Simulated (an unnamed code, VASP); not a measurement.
SiO2: VASP beside the unnamed code

```xyz
12
Lattice="3.9590 -3.8283 0.0000 3.9590 3.8283 0.0000 -3.8788 0.0000 5.6170" Properties=species:S:1:pos:R:3 pbc="T T T"
Si    2.6557   -0.4058    4.1797
Si    1.3835   -0.4058    1.4374
Si    6.2489    0.4093    1.4152
Si   -2.2098    0.4093    4.2018
O     2.0196    0.2066    2.8085
O     1.8410   -0.1547    5.5866
O     4.0814    0.3765    4.2817
O     2.6163   -2.0341    4.0366
O    -0.0423    0.3765    1.3353
O     1.4229   -2.0341    1.5804
O     2.1982   -0.1547    0.0304
O     2.0196    3.3899    2.8085
```

Change from the starting cell: the structure that the rattled cell fell into.

Alike in both runs: task single point; functional PBE; k mesh 4 × 4 × 4; occupations gaussian, width 0.1 eV; no spin polarisation.

```csv
,VASP,unnamed code
version,VASP 6.6.1,unnamed code
potentials or method,"VASP PAW PBE potentials, release 64 (Si, O), cutoff 520 eV","scalar-relativistic, plane waves, PAW"
valence electrons in the cell,64,64
```

The unnamed code gave:

| Property | Result |
| --- | --- |
| gap on the k mesh at the Fermi level (eV) | 4.99 |
| least direct gap on the mesh (eV) | 4.99 |
| pressure (GPa) | 0.0 |
| traceless stress, the component that is largest in VASP (GPa) | 0.37 |
| rms of the force components (eV/Å) | 0.050 |

Task: What did VASP give for the same quantities?

Result: gap on the k mesh at the Fermi level (eV): 4.99; least direct gap on the mesh (eV): 4.99; pressure (GPa): 0.2; traceless stress, the component that is largest in VASP (GPa): 0.28; rms of the force components (eV/Å): 0.052.

Atom by atom the forces differ by 0.009 eV/Å (rms over components).

Run times:

|  | VASP | unnamed code |
| --- | --- | --- |
| wall time | not given | 6.2 s |
| run on | 1 core | 1 thread |
| processor | AMD EPYC 9R45 (Zen 5) | Intel Xeon 6975P-C (Granite Rapids) |
| launch command | `mpirun -np 1 vasp_std > vasp.out` | `dft run input.yaml --threads 1 --pin off --max-ram 2560MiB --backend cpu --events-out ev --progress --plain --runs-dir out` |

Each time is that of a single run on a host shared with other jobs, which can slow it. A run may also have computed things that aren't shown. The unnamed code was a development build.
